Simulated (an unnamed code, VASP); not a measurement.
# Two plane-wave programs on Ge

```
CELL_PARAMETERS angstrom
0.00000 2.82891 2.82891
2.82891 0.00000 2.82891
2.82891 2.82891 0.00000
ATOMIC_POSITIONS crystal
Ge 0.50000 0.50000 0.50000
Ge 0.75000 0.75000 0.75000
```

Alike in both runs: task relaxation of cell and atoms; functional r2SCAN; k mesh 12 × 12 × 12; occupations fermi-dirac, width 0.05 eV; no spin polarisation.

|  | VASP | unnamed code |
| --- | --- | --- |
| version | VASP 6.6.1 | unnamed code |
| potentials or method | VASP PAW PBE potentials, release 64 (Ge_d) | PAW with the unnamed code's default frozen-core files, scalar-relativistic |
| plane-wave cutoff (eV) | 600 | 500 |
| valence electrons in the cell | 28 | 28 |

```csv
,VASP,unnamed code,unnamed code less VASP
relaxed volume (Å³/atom),22.88,22.85,-0.028
relaxed length of the cell vector where the two differ most in proportion (Å),4.015,4.013,-0.0017
```

VASP's potentials were made for PBE, not for r2SCAN.

How long it took:

|  | VASP | unnamed code |
| --- | --- | --- |
| wall time | not given | 19 s |
| run on | 1 core | 1 thread |
| processor | Intel Xeon 8259CL | Intel Xeon Platinum 8488C (Sapphire Rapids) |
| launch command | `mpirun -np 1 vasp_std > vasp.out` | `dft run input.yaml --threads 1 --pin off --max-ram 3072MiB --backend cpu --events-out ev --progress --plain --runs-dir out` |

Each run was timed once on a shared host, so it is rough. The unnamed code's time covers its whole relaxation, of 4 steps. The unnamed code was a development build.
